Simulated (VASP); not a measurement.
Wanted: the native input for a VASP 6.6.1 run.

| Quantity | Value |
| --- | --- |
| Task | single point |
| Functional | BLYP |
| Potentials or basis | VASP PAW PBE potentials, release 64 (Fe) |
| Cutoff | 520 eV |
| k mesh | 24 × 24 × 13 |
| Occupations | fermi-dirac, width 0.1 eV |
| Spin | no spin polarisation |
| Dipole correction | no |
| Further INCAR settings | ALGO = Normal; EDIFF = 1e-07; NBANDS = 15 |

The structure of Fe lies in POSCAR:

```
Fe
1.0
    2.4965129716      0.0000000000      0.0000000000
   -1.2482564858      2.1620436543      0.0000000000
    0.0000000000      0.0000000000      3.9370567515
Fe
2
Direct
    0.3333333333      0.6666666667      0.2500000000
    0.6666666667      0.3333333333      0.7500000000
```

This isn't the form of Fe at room conditions, which is bcc.

One way to write it, as run:

INCAR

```
SYSTEM = Fe
PREC = Accurate ; ENCUT = 520
EDIFF = 1E-7 ; ISMEAR = -1
SIGMA = 0.1 ; LREAL = .FALSE.
LASPH = .TRUE. ; NELM = 100
ALGO = Normal ; ISIF = 2
LWAVE = .FALSE. ; LCHARG = .FALSE.
GGA = B5 ; ALDAX = 1.0
AGGAX = 1.0 ; AGGAC = 1.0
ALDAC = 0.0 ; NBANDS = 15
```

KPOINTS

```
Automatic mesh
0
G
  24 24 13
  0 0 0
```

Potentials or basis: VASP PAW PBE potentials, release 64 (Fe).

Run with:

```console
$ cat potpaw_PBE.64/Fe/POTCAR > POTCAR
$ mpirun -np 1 vasp_std > vasp.out
```

Results of the run:

The pressure is 0.1 GPa and the band gap on the k mesh is zero (bands 8 and 9 overlap by 1.77 eV).

Caveat: the PAW data sets were made with another functional, which shifts forces and pressure a little; the run has no spin polarisation.

Wall time 72 s on 1 thread of Intel(R) Xeon(R) 6975P-C (Granite Rapids), with other jobs on the host, peak memory 0.22 GiB.
